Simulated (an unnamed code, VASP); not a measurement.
**CeHf3O8: VASP beside the unnamed code**

```
Ce Hf O
1.0
     3.66184    0.00000    0.00000
     0.00000    3.66184    0.00000
     0.00000    0.00000   10.42189
Ce Hf O
1 3 8
Direct
  0.50000 0.50000 0.00000
  0.00000 0.00000 0.74328
  0.00000 0.00000 0.25672
  0.50000 0.50000 0.50000
  0.50000 0.00000 0.86368
  0.00000 0.50000 0.13632
  0.50000 0.00000 0.37847
  0.00000 0.50000 0.62153
  0.50000 0.00000 0.13632
  0.00000 0.50000 0.37847
  0.50000 0.00000 0.62153
  0.00000 0.50000 0.86368
```

Alike in both runs: functional PBE; k mesh 8 × 8 × 4; occupations gaussian, width 0.02 eV; no spin polarisation.

The unnamed code relaxed the structure, and its values are those at the end. VASP's run is a single point on that final structure, the one shown.

|  | VASP | unnamed code |
| --- | --- | --- |
| version | VASP 6.6.1 | unnamed code |
| potentials or method | VASP PAW PBE potentials, release 64 (Ce, Hf_pv, O) | scalar-relativistic, plane waves, PAW |
| plane-wave cutoff (eV) | 520 | 420 |
| valence electrons in the cell | 90 | 138 |

```tsv
	VASP	unnamed code	unnamed code less VASP
gap on the k mesh at the Fermi level (eV)	1.77	1.75	-0.017
least direct gap on the mesh (eV)	1.85	1.84	-0.016
pressure (GPa)	-2.5	0.0	+2.51
rms of the force components (eV/Å)	0.046	0.000	-0.0455
```

With one functional, cell and mesh, what is left measures potentials, basis and numerics. VASP's potentials hold 90 valence electrons a cell and the unnamed code's 138, so a difference there can come from the potentials and not from the codes.

Neither program's run includes spin-orbit coupling.

Run times:

- unnamed code: 169 s of wall time on 1 thread of an Arm Neoverse V2, started by `dft run input.yaml --threads 1 --pin off --max-ram 2560MiB --backend cpu --events-out ev --progress --plain --runs-dir out`.

Each run was timed once on a shared host, so it is rough. The unnamed code's time covers its whole relaxation, of 4 steps. The unnamed code was a development build. These times show the scale of the cost.
